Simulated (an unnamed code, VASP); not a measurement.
Two plane-wave programs on WSe2

```xyz
6
Lattice="3.3207 0.0000 0.0000 -1.6603 2.8758 0.0000 0.0000 0.0000 15.2573" Properties=species:S:1:pos:R:3 pbc="T T T"
W    -0.1414    1.7758    3.8143
W     1.8018    1.1000   11.4430
Se    0.1414    2.0586    9.7650
Se    1.5189    0.8172    2.1363
Se    0.1414    2.0586   13.1210
Se    1.5189    0.8172    5.4923
```

Change from the starting cell: mode 4 (4.1 1/cm) frozen in, largest displacement -0.200 Å.

Alike in both runs: task single point; functional PBE; k mesh 12 × 12 × 2; occupations gaussian, width 0.05 eV; no spin polarisation.

```csv
,VASP,unnamed code
version,VASP 6.6.1,unnamed code
potentials or method,"VASP PAW PBE potentials, release 64 (W_sv, Se)","scalar-relativistic, plane waves, PAW"
plane-wave cutoff (eV),520,420
valence electrons in the cell,52,92
```

|  | VASP | unnamed code | unnamed code less VASP |
| --- | --- | --- | --- |
| gap on the k mesh at the Fermi level (eV) | 1.48 | 1.48 | -0.001 |
| least direct gap on the mesh (eV) | 1.53 | 1.53 | +0.003 |
| pressure (GPa) | 0.3 | 0.0 | -0.24 |
| traceless stress, the component that is largest in VASP (GPa) | 0.08 | 0.02 | -0.064 |
| rms of the force components (eV/Å) | 0.022 | 0.002 | -0.0206 |

Atom by atom the forces differ by 0.021 eV/Å (rms over components). VASP's potentials hold 52 valence electrons a cell and the unnamed code's 92, so a difference there can come from the potentials and not from the codes.

Spin-orbit coupling is off throughout.

How long it took:

|  | VASP | unnamed code |
| --- | --- | --- |
| wall time | not given | 15 s |
| run on | 1 core | 2 threads |
| processor | Intel Xeon 8259CL | Intel Xeon 6975P-C (Granite Rapids) |
| launch command | `mpirun -np 1 vasp_std > vasp.out` | `dft run input.yaml --threads 2 --pin off --max-ram 5120MiB --backend cpu --events-out ev --progress --plain --runs-dir out` |

Each time is that of a single run on a host shared with other jobs, which can slow it. A time includes anything else that the run computed. The unnamed code was a development build.
